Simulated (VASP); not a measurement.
The system is SnPb2O3.

```xyz
12
Lattice="3.9871 0.0000 0.0000 0.0000 3.9871 0.0000 0.0000 0.0000 16.4080" Properties=species:S:1:pos:R:3 pbc="T T T"
Sn    0.0000    1.9936   12.1635
Sn    1.9936    0.0000    4.2445
Pb    0.0000    1.9936    1.2157
Pb    0.0000    1.9936    6.5837
Pb    1.9936    0.0000   15.1923
Pb    1.9936    0.0000    9.8243
O     0.0000    0.0000   11.0479
O     0.0000    0.0000    0.0000
O     0.0000    0.0000    5.3600
O     1.9936    1.9936   11.0479
O     1.9936    1.9936    0.0000
O     1.9936    1.9936    5.3600
```

Base run:

- Program: VASP 6.6.1
- Functional: PBE
- Potentials or basis: VASP PAW PBE potentials, release 64 (Sn_d, Pb_d, O)
- Cutoff: 520 eV
- k mesh: 8 × 8 × 2
- Occupations: gaussian, width 0.02 eV
- Spin: no spin polarisation

Its results: band gap on the k mesh 1.10 eV (least direct gap 1.12 eV); pressure 0.1 GPa; largest force 0.065 eV/Å.

Task: The run is repeated on the same cell with these changes: functional from PBE to PBEsol. What comes out?

Result: Band gap on the k mesh 1.03 eV (least direct gap 1.06 eV); pressure -3.1 GPa; largest force 0.329 eV/Å.

PBEsol binds more tightly than PBE, so the same cell stands under less pressure.

Caveats: spin-orbit coupling is left out, which moves the levels of the heavy elements; the cell stands under tension (at least some runs); the PAW data sets were made with another functional, which shifts forces and pressure a little (at least some runs).

A k mesh can miss the band edges.

Wall-clock times with 12 atoms in the input: PBEsol single point, 13 min; PBE single point, 13 min. They ran on one MPI rank of Intel Xeon (Emerald Rapids). Launch command: `mpirun -np 1 vasp_std > vasp.out`. Each time covers all that its run computed. The hosts were shared with other jobs.
